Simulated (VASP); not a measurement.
A run of VASP 6.6.1 is set up as follows.

File INCAR:

```
SYSTEM = CsH
PREC     = Accurate       ! precision mode
ENCUT    = 520            ! plane-wave cutoff, eV
EDIFF    = 1E-6           ! SCF threshold, eV
ISMEAR   = -1             ! smearing method
SIGMA    = 0.02           ! smearing width, eV
LREAL    = .FALSE.        ! projectors in reciprocal space
LASPH    = .TRUE.         ! aspherical terms in the spheres
NELM     = 100            ! most SCF steps
ALGO     = Normal         ! electronic algorithm
ISIF     = 2              ! what is computed and relaxed
LWAVE    = .FALSE.        ! write WAVECAR
LCHARG   = .FALSE.        ! write CHGCAR
GGA      = PE             ! functional
NBANDS   = 18             ! bands
```

KPOINTS

```
Automatic mesh
0
G
  6 6 4
  0 0 0
```

POSCAR

```
CsH
1.0
    4.4181263056      0.0000000000      0.0000000000
   -2.2090631528      3.8262096178      0.0000000000
    0.0000000000      0.0000000000      7.8938728781
Cs H
2 2
Direct
    0.0000000000      0.0000000000      0.0000000000
    0.0000000000      0.0000000000      0.5000000000
    0.3333333333      0.6666666667      0.2500000000
    0.6666666667      0.3333333333      0.7500000000
```

Potentials or basis: VASP PAW PBE potentials, release 64 (Cs_sv, H).

Run with:

```bash
$ cat potpaw_PBE.64/Cs_sv/POTCAR potpaw_PBE.64/H/POTCAR > POTCAR
$ mpirun -np 1 vasp_std > vasp.out
```

What does it give for the band gap on the k mesh?

2.32 eV.

Estimate the pressure.

0.0 GPa.

Caveat: spin-orbit coupling is left out, which moves the levels of the heavy elements. A k mesh can miss the band edges.

Cost: the PBE single point behind this (4 atoms in its input) took 37 s (wall time) on one MPI rank of AMD EPYC 9R45 (Zen 5). The host was shared with other jobs, which can slow a run.
